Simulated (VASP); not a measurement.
Runs of VASP 6.6.1 on Ag. The structure is that of space group Fm-3m (No. 225), or close to it. The cells are those of the table. 

```tsv
cell	gap on the mesh (eV)	pressure (GPa)
a = 2.891, b = 2.891, c = 2.803 Å, angles 61.0, 61.0, 58.0°, 1 atom	none	8.6
a = 2.976 Å, angles 60.0°, 1 atom	none	(b)
a = 2.824, b = 2.824, c = 2.803 Å, angles 60.3, 60.3, 59.5°, 1 atom	none	15.4
a = 2.846 Å, angles 60.0°, 1 atom	none	10.5
a = 2.890, b = 2.890, c = 2.846 Å, angles 60.5, 60.5, 59.0°, 1 atom	none	(a)
a = 2.890, b = 2.890, c = 2.933 Å, angles 59.5, 59.5, 61.0°, 1 atom	none	2.9
a = 2.868, b = 2.868, c = 2.889 Å, angles 59.8, 59.8, 60.5°, 1 atom	none	6.3
a = 2.803 Å, angles 60.0°, 1 atom	none	18.2
a = 2.911, b = 2.911, c = 2.889 Å, angles 60.2, 60.2, 59.5°, 1 atom	none	2.8
a = 2.846, b = 2.846, c = 2.803 Å, angles 60.5, 60.5, 59.0°, 1 atom	none	12.9
a = 2.868, b = 2.868, c = 2.846 Å, angles 60.3, 60.3, 59.5°, 1 atom	none	8.3
a = 2.868, b = 2.868, c = 2.803 Å, angles 60.8, 60.8, 58.5°, 1 atom	none	10.7
```

Alike in all rows: task single point; level PBE; potentials or basis VASP PAW PBE potentials, release 64 (Ag); no spin polarisation; k mesh 20 × 20 × 20; cutoff (eV) 520; smearing gaussian 0.15 eV.

**Question.** Estimate the missing entries.

**Answer.** (a) 6.5; (b) -3.6.

Caveats: the cell stands under pressure (at least some runs); the cell stands under tension (at least some runs).

A k mesh can miss the band edges, and the runs leave out spin-orbit coupling on Ag.

A gap of «none» marks levels without a gap at the run's occupations.

Cost: 12 timed runs behind this (PBE single point) needed 19 to 68 s of wall time each (median 52 s), on one MPI rank of Intel Xeon 6975P-C (Granite Rapids) or Intel Xeon Platinum 8488C (Sapphire Rapids). Launch command: `mpirun -np 1 vasp_std > vasp.out`. The hosts were shared with other jobs.
